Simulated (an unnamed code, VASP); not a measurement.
**Bi in VASP and in the unnamed code**

The input INCAR:

```
SYSTEM = Bi
  PREC = Accurate
  ENCUT = 520
  EDIFF = 1E-6
  ISMEAR = -1
  SIGMA = 0.05
  LREAL = .False.
  LASPH = .True.
  NELM = 60
  ALGO = Fast
  ISIF = 2
  LWAVE = .False.
  LCHARG = .True.
  GGA = CA
  LELF = .True.
  LVHAR = .True.
  NBANDS = 38
```

Contents of KPOINTS:

```
Automatic mesh
0
Gamma
  7 7 7
  0 0 0
```

Contents of POSCAR:

```
Bi
1.0
   -4.3896088981      4.3896088981      2.0377146318
    4.3896088981     -4.3896088981      2.0377146318
    4.3896088981      4.3896088981     -2.0377146318
Bi
4
Direct
    0.1456555000      0.3543445000      0.5000000000
    0.8543445000      0.6456555000      0.5000000000
    0.6456555000      0.1456555000      0.7913110000
    0.3543445000      0.8543445000      0.2086890000
```

input.yaml

```yaml
crystal:
  lattice:
    - [-4.3896088981, 4.3896088981, 2.0377146318]
    - [4.3896088981, -4.3896088981, 2.0377146318]
    - [4.3896088981, 4.3896088981, -2.0377146318]
  atoms:
    - { symbol: Bi, position: [0.1456555, 0.3543445, 0.5] }
    - { symbol: Bi, position: [0.8543445, 0.6456555, 0.5] }
    - { symbol: Bi, position: [0.6456555, 0.1456555, 0.791311] }
    - { symbol: Bi, position: [0.3543445, 0.8543445, 0.208689] }
hamiltonian:
  xc: lda
  pseudopotentials: { kind: paw }
kpoints:
  mp_grid: { grid: [7, 7, 7] }
scf:
  occupations: { method: fermi_dirac, width: 0.05 }
output:
  forces: true
  stress: true
  eigenvalues: true
```

Alike in both runs: task single point; functional LDA; k mesh 7 × 7 × 7; occupations fermi-dirac, width 0.05 eV; no spin polarisation.

|  | VASP | unnamed code |
| --- | --- | --- |
| version | VASP 6.6.1 | unnamed code |
| potentials or method | VASP PAW LDA potentials, release 64 (Bi_d) | unnamed-code PAW |
| plane-wave cutoff (eV) | 520 | 420 |
| valence electrons in the cell | 60 | 60 |

|  | VASP | unnamed code | unnamed code less VASP |
| --- | --- | --- | --- |
| gap on the k mesh at the Fermi level (eV) | none | none | - |
| pressure (GPa) | -1.3 | -1.3 | -0.04 |
| traceless stress, the component that is largest in VASP (GPa) | -0.03 | -0.06 | -0.033 |
| rms of the force components (eV/Å) | 0.010 | 0.017 | +0.0069 |

LDA's correlation is that of Perdew and Zunger in VASP and of Perdew and Wang (1992) in the unnamed code. Atom by atom the forces differ by 0.007 eV/Å (rms over components). A gap of «none» marks a metal or a gap that the smearing closes.

Spin-orbit coupling is off throughout.

Time and hardware:

- unnamed code: 3.8 s of wall time on 2 threads of an Intel Xeon Platinum 8488C (Sapphire Rapids), started by `dft run input.yaml --threads 2 --pin off --max-ram 5632MiB --backend cpu --events-out ev --progress --plain --runs-dir out`.

Each run was timed once on a shared host, so it is rough. A run may also have computed things that aren't shown. The unnamed code was a development build. These times show the scale of the cost.
